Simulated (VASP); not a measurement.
# Pt (P-3m1) in VASP: single point with PBE

Aim: the single point of Pt with PBE.

Program: VASP 6.6.1. These are calculated values, not measurements. Logs are shortened: lines on timing, memory, paths and dates and some standing lists are left out, and cuts for length are marked.

## Step 1: The cell of the first run

Symmetry: P-3m1, No. 164, trigonal system. Conventional cell: a = 2.807 Å, b = 2.807 Å, c = 18.253 Å, α = 90.00°, β = 90.00°, γ = 120.00°. Within 3.7 Å of Pt (site symmetry 3m) lie 9 Pt at 2.81 Å. Pt (site symmetry 3m) has 12 Pt at 2.81 Å within 3.7 Å. Pt (site symmetry 3m) has 12 Pt at 2.81 Å within 3.7 Å.

## Step 2: Single point, PBE (the distance across one plane changed)

Input file INCAR:

```
ALGO = Fast
EDIFF = 1E-6
ENCUT = 520
GGA = PE
ISIF = 2
ISMEAR = 0
LASPH = True
LCHARG = False
LREAL = False
LWAVE = False
NBANDS = 39
NELM = 100
PREC = Accurate
SIGMA = 0.15
```

Input file KPOINTS:

```
k-points
0
Gamma
  24 24 5
```

Input file POSCAR:

```
Pt
1.0
    1.9850550545     -1.9850550545      0.0000000000
    1.9850550545      0.0000000000     -1.9850550545
   10.5382964293     10.5382964293     10.5382964293
Pt
6
Direct
    0.6666666667      0.6666666667      0.0627760555
    0.0000000000      0.0000000000      0.6906621873
    0.3333333333      0.3333333333      0.1883532818
    0.6666666667      0.6666666667      0.4395077346
    0.0000000000      0.0000000000      0.3139305082
    0.3333333333      0.3333333333      0.5650849610
```

Potentials or basis: VASP PAW PBE potentials, release 64 (Pt).

Launch:

```
cat potpaw_PBE.64/Pt/POTCAR > POTCAR
mpirun -np 1 vasp_std > vasp.out
```

OUTCAR:

```text
EDIFF = 1E-6
   ENCUT = 520
   GGA = PE
   ISIF = 2
   ISMEAR = 0
   LASPH = True
   LREAL = False
   NELM = 100
   PREC = Accurate

 ion  position               nearest neighbor table
   1  0.667  0.667  0.063-   3 2.81   3 2.81   3 2.81
   2  0.000  0.000  0.691-   6 2.81   6 2.81   6 2.81
   3  0.333  0.333  0.188-   1 2.81   1 2.81   1 2.81   5 2.81   5 2.81   5 2.81
   4  0.667  0.667  0.440-   6 2.81   6 2.81   5 2.81   5 2.81   5 2.81   6 2.81
   5  0.000  0.000  0.314-   4 2.81   3 2.81   4 2.81   4 2.81   3 2.81   3 2.81
   6  0.333  0.333  0.565-   2 2.81   2 2.81   2 2.81   4 2.81   4 2.81   4 2.81

  LATTYP: Found a hexagonal cell.
 ALAT       =     2.8072917801
 C/A-ratio  =     6.5019478809

  Lattice vectors:

 A1 = (  -1.9850550545,   0.0000000000,   1.9850550545)
 A2 = (   1.9850550545,  -1.9850550545,  -0.0000000000)
 A3 = (  10.5382964293,  10.5382964293,  10.5382964293)

Analysis of symmetry for initial positions (statically):
=====================================================================
 Subroutine PRICEL returns:
 Original cell was already a primitive cell.

 Routine SETGRP: Setting up the symmetry group for a
 hexagonal supercell.

 Subroutine GETGRP returns: Found 12 space group operations
 (whereof  6 operations were pure point group operations)
 out of a pool of 24 trial point group operations.

The static configuration has the point symmetry C_3v.
 The point group associated with its full space group is D_3d.

Analysis of symmetry for dynamics (positions and initial velocities):
=====================================================================
 Subroutine PRICEL returns:
 Original cell was already a primitive cell.

 Routine SETGRP: Setting up the symmetry group for a
 hexagonal supercell.

 Subroutine GETGRP returns: Found 12 space group operations
 (whereof  6 operations were pure point group operations)
 out of a pool of 24 trial point group operations.

The dynamic configuration has the point symmetry C_3v.
 The point group associated with its full space group is D_3d.

 Subroutine INISYM returns: Found 12 space group operations
 (whereof  6 operations are pure point group operations),
 and found     1 'primitive' translations

----------------------------------------------------------------------------------------

                                     Primitive cell

  volume of cell :     124.5767

  direct lattice vectors                    reciprocal lattice vectors
     1.985055055 -1.985055055  0.000000000     0.167921455 -0.335842910  0.167921455
     1.985055055  0.000000000 -1.985055055     0.167921455  0.167921455 -0.335842910
    10.538296429 10.538296429 10.538296429     0.031630666  0.031630666  0.031630666

  length of vectors
     2.807291780  2.807291780 18.252864841     0.411321882  0.411321882  0.054785920

  position of ions in fractional coordinates (direct lattice)
     0.666666667  0.666666667  0.062776056
     0.000000000  0.000000000  0.690662187
     0.333333333  0.333333333  0.188353282
     0.666666667  0.666666667  0.439507735
     0.000000000  0.000000000  0.313930508
     0.333333333  0.333333333  0.565084961

  ion indices of the primitive-cell ions
   primitive index   ion index
                 1           1
                 2           2
                 3           3
                 4           4
                 5           5
                 6           6

----------------------------------------------------------------------------------------

 KPOINTS: k-points

Automatic generation of k-mesh.
 Grid dimensions read from file:
 generate k-points for:   24   24    5

 Generating k-lattice:

  Cartesian coordinates                     Fractional coordinates (reciprocal lattice)
     0.006996727 -0.013993455  0.006996727     0.041666667  0.000000000  0.000000000
     0.006996727  0.006996727 -0.013993455     0.000000000  0.041666667  0.000000000
     0.006326133  0.006326133  0.006326133     0.000000000  0.000000000  0.200000000

  Length of vectors
     0.017138412  0.017138412  0.010957184

  Shift w.r.t. Gamma in fractional coordinates (k-lattice)
     0.000000000  0.000000000  0.000000000

 Subroutine IBZKPT returns following result:
 ===========================================

 Found    279 irreducible k-points:

 Following reciprocal coordinates:
            Coordinates               Weight
  0.000000  0.000000  0.000000      1.000000
  0.041667  0.000000  0.000000      6.000000
  0.083333  0.000000  0.000000      6.000000
  0.125000  0.000000  0.000000      6.000000
  0.166667  0.000000  0.000000      6.000000
  0.208333  0.000000  0.000000      6.000000
[... 16 lines left out ...]
  0.458333  0.041667 -0.000000     12.000000
  0.500000  0.041667  0.000000     12.000000
 [... further k-points ...]
   k-points           NKPTS =    279   k-points in BZ     NKDIM =    279   number of bands    NBANDS=     39
   number of dos      NEDOS =    301   number of ions     NIONS =      6
   total plane-waves  NPLWV =  80640
   dimension x,y,z NGX =    24 NGY =   24 NGZ =  140
   dimension x,y,z NGXF=    48 NGYF=   48 NGZF=  280
   ions per type =               6
   NGX,Y,Z   is equivalent  to a cutoff of  14.21, 14.21, 12.75 a.u.
   NGXF,Y,Z  is equivalent  to a cutoff of  28.43, 28.43, 25.50 a.u.
 SYSTEM =  unknown system
   PREC   = accura    normal or accurate (medium, high low for compatibility)
   ISTART =      0    job   : 0-new  1-cont  2-samecut
   ICHARG =      2    charge: 1-file 2-atom 10-const
   ISPIN  =      1    spin polarized calculation?
   LNONCOLLINEAR =      F non collinear calculations
   LSORBIT =      F    spin-orbit coupling
   LASPH  =      T    aspherical Exc in radial PAW
   ENCUT  =  520.0 eV  38.22 Ry    6.18 a.u.   5.22  5.22 33.94*2*pi/ulx,y,z
   NELM   =    100;   NELMIN=  2; NELMDL= -5     # of ELM steps
   EDIFF  = 0.1E-05   stopping-criterion for ELM
   LREAL  =      F    real-space projection
   EDIFFG = 0.1E-04   stopping-criterion for IOM
   NSW    =      0    number of steps for IOM
   IBRION =     -1    ionic relax: 0-MD 1-quasi-New 2-CG
   NFREE  =      0    steps in history (QN), initial steepest desc. (CG)
   ISIF   =      2    stress and relaxation
   ISYM   =      2    0-nonsym 1-usesym 2-fastsym
   POTIM  = 0.5000    time-step for ionic-motion
   TEBEG  =    0.0;   TEEND  =   0.0 temperature during run
   PSTRESS=    0.0 pullay stress
   NELECT =      60.0000    total number of electrons
   NUPDOWN=      -1.0000    fix difference up-down
   EMIN   =  10.00;   EMAX   =-10.00  energy-range for DOS
   EFERMI =   0.00;   METHOD = LEGACY
   ISMEAR =     0;   SIGMA  =   0.15  broadening in eV -4-tet -1-fermi 0-gaus
   EFERMI_NEDOS =   21; number of points for ismear=-14 and -15
   IALGO  =     68    algorithm
   IMIX   =      4    mixing-type and parameters
     AMIX     =   0.40;   BMIX     =  1.00
     AMIX_MAG =   1.60;   BMIX_MAG =  1.00
  volume/ion in A,a.u.               =      20.76       140.11
  Fermi-wavevector in a.u.,A,eV,Ry     =   1.283255  2.425000 22.405307  1.646744
  Thomas-Fermi vector in A             =   2.415519
   LORBIT       =      0    0 simple, 1 ext, 2 COOP (PROOUT), +10 PAW based schemes
   GGA     = PE    functional components
   LHFCALC =     F    Hartree Fock is set to
   AEXX    =    0.0000 exact exchange contribution
   IVDW    =     0    specifies the selected vdW correction
   LEPSILON=     F    determine dielectric tensor
   LRPA    =     F    only Hartree local field effects (RPA)
 non-spin polarized calculation
 RMM-DIIS sequential band-by-band and
 Gauss-broadening in eV      SIGMA  =   0.15
  energy-cutoff  :      520.00
  volume of cell :      124.58
 maximum number of plane-waves:      3396
 NGX is ok and might be reduce to    24

 number of electron      59.9999996 magnetization

 Free energy of the ion-electron system (eV)
  ---------------------------------------------------
  ext. energy  EPLUGINS =         0.00000000
  ---------------------------------------------------
  free energy    TOTEN  =       -35.38168794 eV

  energy without entropy =      -35.23727369  energy(sigma->0) =      -35.30948082

 E-fermi :   6.4953     XC(G=0): -10.7905

 val. band max:        6.4930808481   @ k =   0.2500   0.3750   0.2000
 cond. band min:       6.4989697351   @ k =  -0.4583   0.0833   0.0000
 fundamental gap:      0.0058888870
 Fermi energy:         6.4952626399

 k-point     1 :       0.0000    0.0000    0.0000
  band No.  band energies     occupation
      1      -3.0479      2.00000
      2      -2.3289      2.00000
      3      -1.4057      2.00000
      4      -0.6508      2.00000
      5      -0.2726      2.00000
      6      -0.2389      2.00000
[... 31 lines left out ...]
     38      12.3137      0.00000
     39      13.2291      0.00000

 k-point     2 :       0.0417    0.0000    0.0000
  band No.  band energies     occupation
      1      -2.9882      2.00000
      2      -2.2706      2.00000
      3      -1.3475      2.00000
      4      -0.5924      2.00000
      5      -0.2161      2.00000
      6      -0.1810      2.00000
[... 31 lines left out ...]
     38      12.3571      0.00000
     39      13.2295      0.00000

 k-point     3 :       0.0833    0.0000    0.0000
  band No.  band energies     occupation
      1      -2.8118      2.00000
      2      -2.0988      2.00000
      3      -1.1772      2.00000
      4      -0.4220      2.00000
      5      -0.0514      2.00000
      6      -0.0121      2.00000
[... 31 lines left out ...]
     38      12.4871      0.00000
     39      13.2356      0.00000

 k-point     4 :       0.1250    0.0000    0.0000
  band No.  band energies     occupation
      1      -2.5265      2.00000
      2      -1.8241      2.00000
      3      -0.9092      2.00000
      4      -0.1565      2.00000
      5       0.2057      2.00000
      6       0.2515      2.00000
[... 31 lines left out ...]
     38      12.7020      0.00000
     39      13.2632      0.00000
[... 754 lines left out ...]
     38      13.1615      0.00000
     39      13.9094      0.00000

 k-point    23 :       0.4583    0.0417   -0.0000
  band No.  band energies     occupation
      1      -0.2021      2.00000
      2       0.0694      2.00000
      3       0.3153      2.00000
      4       0.4385      2.00000
      5       0.5018      2.00000
      6       0.9238      2.00000
[... 31 lines left out ...]
     38      12.5154      0.00000
     39      13.0003      0.00000

 k-point    24 :       0.5000    0.0417    0.0000
  band No.  band energies     occupation
      1      -0.1982      2.00000
      2       0.0248      2.00000
      3       0.3300      2.00000
      4       0.4091      2.00000
      5       0.4419      2.00000
      6       0.8737      2.00000
[... 31 lines left out ...]
     38      12.3632      0.00000
     39      12.6160      0.00000

 [... further k-points ...]
[... 5 lines left out ...]
  --------------------------------------------------------------------------------------
  -------------------------------------------------------------------------------------
  Total       -3.0276908     -3.0276908     -3.0276908      1.4207433      1.4207433      1.4207433
  in kB      -38.9390479    -38.9390479    -38.9390479     18.2721404     18.2721404     18.2721404
  external PRESSURE =     -38.9390479 kB  Pullay stress =       0.0000000 kB

 VOLUME and BASIS-vectors are now :
 -----------------------------------------------------------------------------
  energy-cutoff  :      520.00
  volume of cell :      124.58
      direct lattice vectors                 reciprocal lattice vectors
     1.985055055 -1.985055055  0.000000000     0.167921455 -0.335842910  0.167921455
     1.985055055  0.000000000 -1.985055055     0.167921455  0.167921455 -0.335842910
    10.538296429 10.538296429 10.538296429     0.031630666  0.031630666  0.031630666

 POSITION                                       TOTAL-FORCE (eV/Angst)
 -----------------------------------------------------------------------------------
      3.30829     -0.66182     -0.66182        -0.066469     -0.066469     -0.066469
      7.27840      7.27840      7.27840         0.066469      0.066469      0.066469
      3.30829      1.32324      1.32324         0.116712      0.116712      0.116712
      7.27840      3.30829      3.30829        -0.008368     -0.008368     -0.008368
      3.30829      3.30829      3.30829         0.008368      0.008368      0.008368
      7.27840      5.29335      5.29335        -0.116712     -0.116712     -0.116712
 -----------------------------------------------------------------------------------
    total drift:                                0.000001      0.000001      0.000001

  FREE ENERGIE OF THE ION-ELECTRON SYSTEM (eV)
  ---------------------------------------------------
  free  energy   TOTEN  =       -35.3816879403 eV

  energy  without entropy=      -35.2372736928  energy(sigma->0) =      -35.30948082
```

Run time: 21 min. Hardware: 1 thread of Intel Xeon Platinum 8488C (Sapphire Rapids), shared host; peak memory 0.97 GiB.

Results:

- Free energy: -35.3817 eV
- Pressure: -3.9 GPa
- Largest force: 0.202 eV/Å
- Band gap on the k mesh: zero (bands 30 and 31 overlap by 1.40 eV)

Forces in eV/Å, atoms in the order of the input:
```
Pt  -0.066 -0.066 -0.066
Pt   0.066  0.066  0.066
Pt   0.117  0.117  0.117
Pt  -0.008 -0.008 -0.008
Pt   0.008  0.008  0.008
Pt  -0.117 -0.117 -0.117
```

Caveat: the cell differs from its parent crystal (the distance across one plane changed); the cell stands under tension; spin-orbit coupling is left out, which moves the levels of the heavy elements.
